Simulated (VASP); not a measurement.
# Pt (Fm-3m) in VASP: a series of runs, part 2 of 2

VASP 6.6.1. Earlier steps stand in the parts before.

**3. Single point, PBE**

This run uses another cell than the first one, of 15.64 Å³/atom.

INCAR reads:

```
ALGO = Fast
EDIFF = 1E-6
ENCUT = 520
GGA = PE
ISIF = 2
ISMEAR = 0
LASPH = T
LCHARG = F
LREAL = F
LWAVE = F
NBANDS = 17
NELM = 80
PREC = Accurate
SIGMA = 0.1
```

KPOINTS reads:

```
k-points
0
Gamma
  18 18 14
```

POSCAR reads:

```
Pt
1.0
    1.9850550539      1.9850550539      0.0000000000
   -1.9850550539      1.9850550539      0.0000000000
    0.0000000000      0.0000000000      3.9701101078
Pt
2
Direct
    0.0000000000      0.0000000000      0.0000000000
    0.5000000000      0.5000000000      0.5000000000
```

Potentials or basis: VASP PAW PBE potentials, release 64 (Pt).

The run is started by

```console
$ cat potpaw_PBE.64/Pt/POTCAR > POTCAR
$ mpirun -np 1 vasp_std > vasp.out
```

OUTCAR:

```text
EDIFF = 1E-6
   ENCUT = 520
   GGA = PE
   ISIF = 2
   ISMEAR = 0
   LASPH = T
   LREAL = F
   NELM = 80
   PREC = Accurate

 ion  position               nearest neighbor table
   1  0.000  0.000  0.000-   2 2.81   2 2.81   2 2.81   2 2.81   2 2.81   2 2.81   2 2.81   2 2.81

   2  0.500  0.500  0.500-   1 2.81   1 2.81   1 2.81   1 2.81   1 2.81   1 2.81   1 2.81   1 2.81

  LATTYP: Found a simple tetragonal cell.
 ALAT       =     2.8072917793
 C/A-ratio  =     1.4142135624

  Lattice vectors:

 A1 = (   1.9850550539,   1.9850550539,   0.0000000000)
 A2 = (  -1.9850550539,   1.9850550539,   0.0000000000)
 A3 = (   0.0000000000,   0.0000000000,   3.9701101078)

Analysis of symmetry for initial positions (statically):
=====================================================================
 Subroutine PRICEL returns following result:

  LATTYP: Found a face centered cubic cell.
 ALAT       =     3.9701101078

  Lattice vectors:

 A1 = (   0.0000000000,  -1.9850550539,  -1.9850550539)
 A2 = (   1.9850550539,   0.0000000000,  -1.9850550539)
[... 180 lines left out ...]

  energy without entropy =      -12.18377073  energy(sigma->0) =      -12.19424686

 E-fermi :  10.5685     XC(G=0): -13.2713

 val. band max:       10.5673606285   @ k =   0.3889   0.2778   0.0000
 cond. band min:      10.5688017816   @ k =   0.5000   0.5000   0.0000
 fundamental gap:      0.0014411531
 Fermi energy:        10.5685069718

 k-point     1 :       0.0000    0.0000    0.0000
  band No.  band energies     occupation
      1       0.7636      2.00000
      2       3.8922      2.00000
      3       4.3278      2.00000
      4       7.0034      2.00000
      5       7.0038      2.00000
      6       7.0038      2.00000
[... 457 lines left out ...]
      4       5.8990      2.00000
      5       6.6820      2.00000
      6       7.2143      2.00000
[... 9 lines left out ...]
     16      25.0050      0.00000
     17      26.7793      0.00000

 [... further k-points ...]

------------------------ aborting loop because EDIFF is reached ----------------------------------------

  FORCE on cell =-STRESS in cart. coord.  units (eV):
  Direction    XX          YY          ZZ          XY          YZ          ZX
  --------------------------------------------------------------------------------------
  -------------------------------------------------------------------------------------
  Total       -0.0983538     -0.0983538     -0.1008375      0.0000000     -0.0000000      0.0000000
  in kB       -5.0364430     -5.0364430     -5.1636270      0.0000000     -0.0000000      0.0000000
  external PRESSURE =      -5.0788377 kB  Pullay stress =       0.0000000 kB

 VOLUME and BASIS-vectors are now :
 -----------------------------------------------------------------------------
  energy-cutoff  :      520.00
  volume of cell :       31.29
      direct lattice vectors                 reciprocal lattice vectors
     1.985055054  1.985055054  0.000000000     0.251882183  0.251882183  0.000000000
    -1.985055054  1.985055054  0.000000000    -0.251882183  0.251882183  0.000000000
     0.000000000  0.000000000  3.970110108     0.000000000  0.000000000  0.251882183

 POSITION                                       TOTAL-FORCE (eV/Angst)
 -----------------------------------------------------------------------------------
      0.00000      0.00000      0.00000        -0.000000      0.000000     -0.000000
      0.00000      1.98506      1.98506         0.000000     -0.000000      0.000000
 -----------------------------------------------------------------------------------
    total drift:                               -0.000000      0.000000     -0.000000

  FREE ENERGIE OF THE ION-ELECTRON SYSTEM (eV)
  ---------------------------------------------------
  free  energy   TOTEN  =       -12.2047229915 eV

  energy  without entropy=      -12.1837707349  energy(sigma->0) =      -12.19424686
```

stdout:

```text
POSCAR found type information on POSCAR Pt
 POSCAR found :  1 types and       2 ions
 scaLAPACK will be used
 LDA part: xc-table for (Slater+PW92), standard interpolation
 POSCAR, INCAR and KPOINTS ok, starting setup
 FFT: planning ... GRIDC
 FFT: planning ... GRID_SOFT
 FFT: planning ... GRID
 WAVECAR not read
 entering main loop
```

Wall time 2.2 min (1 thread of Intel Xeon Platinum 8124M at 3.00GHz (Skylake/Cascade Lake), shared host); peak memory 0.31 GiB.

What came out:

| Property | Result |
| --- | --- |
| Free energy | -12.2047 eV |
| Pressure | -0.5 GPa |
| Band gap on the k mesh | zero (bands 10 and 11 overlap by 1.57 eV) |

Caveat: spin-orbit coupling is left out, which moves the levels of the heavy elements.

**4. Single point, PBE (equal strain along all axes, cell held: +1.0 %)**

INCAR reads:

```
SYSTEM = Pt
PREC = Accurate
ENCUT = 520
EDIFF = 1E-6
ISMEAR = 0
SIGMA = 0.1
LREAL = .FALSE.
LASPH = .TRUE.
NELM = 80
ALGO = Fast
ISIF = 2
LWAVE = .FALSE.
LCHARG = .FALSE.
GGA = PE
NBANDS = 17
```

KPOINTS reads:

```
Automatic mesh
0
G
  18 18 14
  0 0 0
```

POSCAR reads:

```
Pt
1.0
    2.0049056044      2.0049056044      0.0000000000
   -2.0049056044      2.0049056044      0.0000000000
    0.0000000000      0.0000000000      4.0098112088
Pt
2
Direct
    0.0000000000      0.0000000000      0.0000000000
    0.5000000000      0.5000000000      0.5000000000
```

The run is started by

```console
$ cat potpaw_PBE.64/Pt/POTCAR > POTCAR
$ mpirun -np 1 vasp_std > vasp.out
```

Run time: 2.2 min. Hardware: 1 thread of Intel Xeon Platinum 8124M at 3.00GHz (Skylake/Cascade Lake), shared host; peak memory 0.31 GiB.

Results (log left out):

* Free energy: -12.1817 eV
* Pressure: -7.3 GPa
* Band gap on the k mesh: zero (bands 10 and 11 overlap by 1.49 eV)

Levels at points of the mesh, in eV from the Fermi level:
```tsv
k point	band 7	band 8	band 9	band 10	band 11	band 12	band 13	band 14
(0.00, 0.00, 0.00)	-1.46	-1.46	0.00	0.43	0.43	1.92	8.19	11.19
(0.50, 0.00, 0.00)	-2.28	-2.28	-1.54	-1.54	1.72	1.72	10.31	10.31
(0.50, 0.50, 0.00)	0.43	0.43	0.43	0.43	1.92	1.92	8.19	8.19
(0.00, 0.00, 0.50)	-1.90	-1.90	-1.90	-1.90	-0.77	-0.77	16.56	16.56
(0.50, 0.00, 0.50)	-0.20	-0.20	0.03	0.03	0.03	0.03	5.35	5.35
(0.50, 0.50, 0.50)	-1.77	-1.77	0.43	0.43	6.67	6.67	7.96	7.96
```

Caveat: the cell differs from its parent crystal (equal strain along all axes, cell held: +1.0 %); the cell stands under tension; spin-orbit coupling is left out, which moves the levels of the heavy elements.

**5. The runs side by side**

```csv
cell,further INCAR settings,gap on the mesh (eV),pressure (GPa)
"a = 2.779, b = 2.779, c = 3.930 Å, 2 atoms",ALGO = Fast; EDIFF = 1e-07; NBANDS = 17,none,7.6
"a = 2.807, b = 2.807, c = 3.970 Å, 2 atoms",ALGO = Fast; EDIFF = 1e-06; NBANDS = 17,none,-0.5
"a = 2.835, b = 2.835, c = 4.010 Å, 2 atoms",ALGO = Fast; EDIFF = 1e-06; NBANDS = 17,none,-7.3
```

Alike in all rows: task single point; level PBE; potentials or basis VASP PAW PBE potentials, release 64 (Pt); no spin polarisation; k mesh 18 × 18 × 14; cutoff (eV) 520; smearing gaussian 0.1 eV.

Caveats: spin-orbit coupling is left out, which moves the levels of the heavy elements; the cell stands under pressure (at least some runs); the cell stands under tension (at least some runs).

Total energies depend on the potentials used, so only differences within one code and one set of settings carry meaning.
